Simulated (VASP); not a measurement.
Here is a VASP 6.6.1 calculation.

File INCAR:

```
ALGO = Normal
EDIFF = 1E-6
ENCUT = 700
GGA = PE
GGA_COMPAT = False
ISIF = 2
ISMEAR = 0
LASPH = True
LCHARG = True
LELF = True
LREAL = False
LVHAR = True
LWAVE = False
NBANDS = 25
NELM = 120
PREC = Accurate
SIGMA = 0.1
```

Contents of KPOINTS:

```
k-points
0
Gamma
  12 12 18
```

The input POSCAR:

```
Ru2C
1.0
    4.0762844549      0.0000000000      0.0000000000
   -2.0381422275      3.5301658910      0.0000000000
    0.0000000000      0.0000000000      2.6366019967
Ru C
2 1
Direct
    0.3333333333      0.6666666667      0.5000000000
    0.6666666667      0.3333333333      0.5000000000
    0.0000000000      0.0000000000      0.0000000000
```

Potentials or basis: VASP PAW PBE potentials, release 64 (Ru_sv, C).

Launch:

```bash
$ cat potpaw_PBE.64/Ru_sv/POTCAR potpaw_PBE.64/C/POTCAR > POTCAR
$ mpirun -np 1 vasp_std > vasp.out
```

**Question.** Predict the pressure.

**Answer.** -0.3 GPa.

**Question.** Estimate the band gap on the k mesh.

**Answer.** Zero (bands 18 and 19 overlap by 1.35 eV).

Stress tensor (GPa, compression positive):
```
-0.29  0.00  0.00
 0.00 -0.29  0.00
 0.00  0.00 -0.20
```

Cost: the PBE single point behind this (3 atoms in its input) needed 4.1 min on one MPI rank of AMD EPYC 7R43 (Zen 3). The host was shared, so the time is rough.
